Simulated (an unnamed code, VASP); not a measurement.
**Sn2GeP2 in VASP and in the unnamed code**

```
Sn Ge P
1.0
    -2.67500    2.67500    3.86916
     2.67500   -2.67500    3.86916
     2.67500    2.67500   -3.86916
Sn Ge P
2 1 2
Direct
  0.25000 0.75000 0.50000
  0.75000 0.25000 0.50000
  0.00000 0.00000 0.00000
  0.64509 0.64509 0.00000
  0.35491 0.35491 0.00000
```

Change from the starting cell: species swapped into the CeSi2Ru2 type (I4/mmm, No. 139).

Alike in both runs: functional PBE; k mesh 6 × 6 × 6; occupations gaussian, width 0.1 eV; no spin polarisation.

The unnamed code relaxed the structure, and its values are those at the end. VASP's run is a single point on that final structure, the one shown.

|  | VASP | unnamed code |
| --- | --- | --- |
| version | VASP 6.6.1 | unnamed code |
| potentials or method | VASP PAW PBE potentials, release 64 (Sn_d, Ge_d, P) | scalar-relativistic, plane waves, PAW |
| plane-wave cutoff (eV) | 520 | 420 |
| valence electrons in the cell | 52 | 52 |

|  | VASP | unnamed code | unnamed code less VASP |
| --- | --- | --- | --- |
| gap on the k mesh at the Fermi level (eV) | none | none | - |
| pressure (GPa) | 0.0 | 0.0 | +0.06 |
| rms of the force components (eV/Å) | 0.019 | 0.008 | -0.0107 |

A gap of «none» marks a metal or a gap that the smearing closes.

Time and hardware:

|  | VASP | unnamed code |
| --- | --- | --- |
| wall time | not given | 79 s |
| run on | 1 core | 1 thread |
| processor | Intel Xeon Platinum 8375C (Ice Lake) | Arm Neoverse V2 |
| launch command | `mpirun -np 1 vasp_std > vasp.out` | `dft run input.yaml --threads 1 --pin off --max-ram 2560MiB --backend cpu --events-out ev --progress --plain --runs-dir out` |

Each time is that of a single run on a host shared with other jobs, which can slow it. The unnamed code's time covers its whole relaxation, of 12 steps. The unnamed code was a development build.
